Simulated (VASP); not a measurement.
Write the native input for VASP 6.6.1 that does the following.

```
Task                   : single point
Functional             : PBE
Potentials or basis    : VASP PAW PBE potentials, release 64 (S)
Cutoff                 : 520 eV
k mesh                 : 4 × 4 × 4
Occupations            : fermi-dirac, width 0.026 eV
Spin                   : no spin polarisation
Dipole correction      : no
Further INCAR settings : ALGO = Normal; EDIFF = 1e-06; NBANDS = 27
```

The structure of S lies in POSCAR:

```
S
1.0
    5.3612126934      3.0952975917      1.3949463270
   -5.3612126934      3.0952975917      1.3949463270
    0.0000000000     -6.1905951835      1.3949463269
S
6
Direct
    0.2438396142      0.1355260603      0.8872493671
    0.8873288638      0.2425450812      0.1430087212
    0.1853718345      0.9468133653      0.2736538365
    0.7661276417      0.8623446787      0.1114068084
    0.0741117351      0.7371113591      0.8397450868
    0.8432200854      0.0756592302      0.7449359546
```

One way to write it, as run:

INCAR

```
SYSTEM = S
PREC = Accurate
ENCUT = 520
EDIFF = 1E-6
ISMEAR = -1
SIGMA = 0.026
LREAL = .False.
LASPH = .True.
NELM = 80
ALGO = Normal
ISIF = 2
LWAVE = .False.
LCHARG = .True.
GGA = PE
LELF = .True.
LVHAR = .True.
NBANDS = 27
```

KPOINTS

```
Automatic mesh
0
Gamma
  4 4 4
  0 0 0
```

Potentials or basis: VASP PAW PBE potentials, release 64 (S).

Command:

```sh
$ cat potpaw_PBE.64/S/POTCAR > POTCAR
$ mpirun -np 1 vasp_std > vasp.out
```

Results of the run:

```yaml
Pressure: 0.7 GPa
Largest_force: 0.775 eV/Å
Band_gap_on_the_k_mesh: 1.66 eV
```

Caveat: the atoms stand as in a frame of molecular dynamics; this functional lacks dispersion, which holds the molecules together, so the pressure and a relaxed volume are unreliable.

Wall time 80 s on 1 thread of Intel(R) Xeon(R) 6975P-C (Granite Rapids) (shared host), peak memory 0.34 GiB.
